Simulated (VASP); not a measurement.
Write the native input for VASP 6.6.1 that does the following.

| Item | Value |
| --- | --- |
| Task | single point |
| Functional | PBE |
| Potentials or basis | VASP PAW PBE potentials, release 64 (Eu, Bi_d) |
| Cutoff | 520 eV |
| k mesh | 8 × 8 × 8 |
| Occupations | gaussian, width 0.05 eV |
| Spin | collinear spin, ferromagnetic start |
| Starting moments | [7.18, 0.0] μB |
| Dipole correction | no |
| Further INCAR settings | ALGO = Fast; EDIFF = 1e-06; NBANDS = 27 |

The structure of EuBi lies in POSCAR:

```
EuBi
1.0
    0.0000000000      3.6503006188      3.6503006188
    3.6503006188      0.0000000000      3.6503006188
    3.6503006188      3.6503006188      0.0000000000
Eu Bi
1 1
Direct
    0.0000000000      0.0000000000      0.0000000000
    0.2500000000      0.2500000000      0.2500000000
```

One way to write it, as run:

INCAR

```
ALGO     = Fast           # electronic algorithm
EDIFF    = 1E-6           # SCF threshold, eV
ENCUT    = 520            # plane-wave cutoff, eV
GGA      = PE             # functional
ISIF     = 2              # what is computed and relaxed
ISMEAR   = 0              # smearing method
ISPIN    = 2              # spin polarisation
LASPH    = True           # aspherical terms in the spheres
LCHARG   = False          # write CHGCAR
LMAXMIX  = 6              # l up to which the mixer works
LORBIT   = 11             # projections on sites
LREAL    = False          # projectors in reciprocal space
LWAVE    = False          # write WAVECAR
MAGMOM   = 7.18 0         # initial moments
NBANDS   = 27             # bands
NELM     = 150            # most SCF steps
PREC     = Accurate       # precision mode
SIGMA    = 0.05           # smearing width, eV
```

KPOINTS

```
k-points
0
Gamma
  8 8 8
```

Potentials or basis: VASP PAW PBE potentials, release 64 (Eu, Bi_d).

Command:

```sh
$ cat potpaw_PBE.64/Eu/POTCAR potpaw_PBE.64/Bi_d/POTCAR > POTCAR
$ mpirun -np 1 vasp_std > vasp.out
```

It gave:

```
Pressure                                              : 0.9 GPa
Band gap on the k mesh                                : zero (filled and empty bands overlap)
Net moment                                            : 6.00 μB per cell
Site moments                                          : Eu +6.41; Bi -0.32 μB
Valence electrons inside the program's atomic spheres : Eu 14.67; Bi 13.00
```

Caveat: spin-orbit coupling is left out, which moves the levels of the heavy elements; without U or exact exchange the f levels are misplaced, which can close gaps and shift moments and volumes.

It took 12 min on 1 thread of Intel Xeon 6975P-C, with other jobs on the host, peak memory 0.4 GiB.
